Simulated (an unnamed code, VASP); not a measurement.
**One calculation of Sn, two programs**

```
CELL_PARAMETERS angstrom
0.00000 3.23765 3.23765
3.23765 0.00000 3.23765
3.23765 3.23765 0.00000
ATOMIC_POSITIONS crystal
Sn 0.50000 0.50000 0.50000
Sn 0.75000 0.75000 0.75000
```

Alike in both runs: task single point; functional PBE; k mesh 14 × 14 × 14; occupations fermi-dirac, width 0.1 eV; no spin polarisation.

|  | VASP | unnamed code |
| --- | --- | --- |
| version | VASP 6.6.1 | unnamed code |
| potentials or method | VASP PAW PBE potentials, release 64 (Sn_d) | plane waves (420 eV) with PAW, scalar-relativistic |
| plane-wave cutoff (eV) | 520 | 420 |
| valence electrons in the cell | 28 | 28 |

The unnamed code gave:

- pressure (GPa): 3.6

Question: What did VASP give for the same quantities?

Answer: Pressure (GPa): 3.5.
